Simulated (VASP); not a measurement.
## Si: single point with PBEsol

The system is Si, a slab with vacuum.

```
Si
1.0
     3.84242    0.00000    0.00000
     0.00000    3.84242    0.00000
     0.00000    0.00000   17.35850
Si
2
Cartesian
  2.8818 0.0000 8.0930
  0.9606 0.0000 9.2655
```

```json
{"Program": "VASP 6.6.1", "Task": "single point", "Functional": "PBEsol", "Potentials or basis": "VASP PAW PBE potentials, release 64 (Si)", "Cutoff": "520 eV", "k mesh": "7 × 7 × 1", "Occupations": "fermi-dirac, width 0.02 eV", "Spin": "no spin polarisation"}
```

```json
{"Largest force": "0.011 eV/Å", "Band gap on the k mesh": "zero (bands 4 and 5 overlap by 0.50 eV)"}
```

Forces in eV/Å, atoms in the order of the input:
```
Si   0.000  0.000 -0.011
Si   0.000  0.000  0.011
```

Levels at points of the mesh, in eV from the Fermi level:
```tsv
k point	band 1	band 2	band 3	band 4	band 5	band 6	band 7	band 8
(0.00, 0.00, 0.00)	-9.84	-3.68	-1.77	0.25	0.88	1.75	4.50	4.58
```

Wall time 61 s on 1 thread of Intel(R) Xeon(R) Platinum 8488C (Sapphire Rapids), on a shared host, peak memory 0.35 GiB.

Caveat: the PAW data sets were made with another functional, which shifts forces and pressure a little.
